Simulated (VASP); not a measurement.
A run of VASP 6.6.1 is set up as follows.

File INCAR:

```
  ALGO = Normal
  EDIFF = 1E-7
  ENCUT = 520
  GGA = PE
  ISIF = 2
  ISMEAR = 0
  IVDW = 12
  LASPH = T
  LCHARG = F
  LREAL = F
  LWAVE = F
  NBANDS = 11
  NELM = 80
  PREC = Accurate
  SIGMA = 0.05
```

The input KPOINTS:

```
k-points
0
Gamma
  15 15 15
```

POSCAR

```
C
1.0
    1.2324809262      0.7115731945      3.3609366220
   -1.2324809262      0.7115731945      3.3609366220
    0.0000000000     -1.4231463891      3.3609366220
C
2
Direct
    0.1677932643      0.1677932643      0.1783332903
    0.8322067357      0.8322067357      0.8216667097
```

Potentials or basis: VASP PAW PBE potentials, release 64 (C).

Launch:

```sh
$ cat potpaw_PBE.64/C/POTCAR > POTCAR
$ mpirun -np 1 vasp_std > vasp.out
```

Task: Estimate the largest force.

Result: 2.261 eV/Å.

Task: Predict the pressure.

Result: 0.4 GPa.

Task: Predict the dispersion energy per atom.

Result: -0.156 eV.

Stress tensor (GPa, compression positive):
```
-1.83  0.00  0.00
 0.00  4.24  1.41
 0.00  1.41 -1.25
```

Caveat: the cell differs from its parent crystal (atoms displaced along several vibrational modes); the stress differs along the axes, from -2 to 4 GPa; forces of over 1 eV/Å act on the atoms, so gaps and moduli don't describe the material at rest.

Cost: the PBE+D3(BJ) single point behind this (2 atoms in its input) needed 2.8 min of wall time on one MPI rank of Intel Xeon Platinum 8488C (Sapphire Rapids). The host was shared with other jobs, which can slow a run.
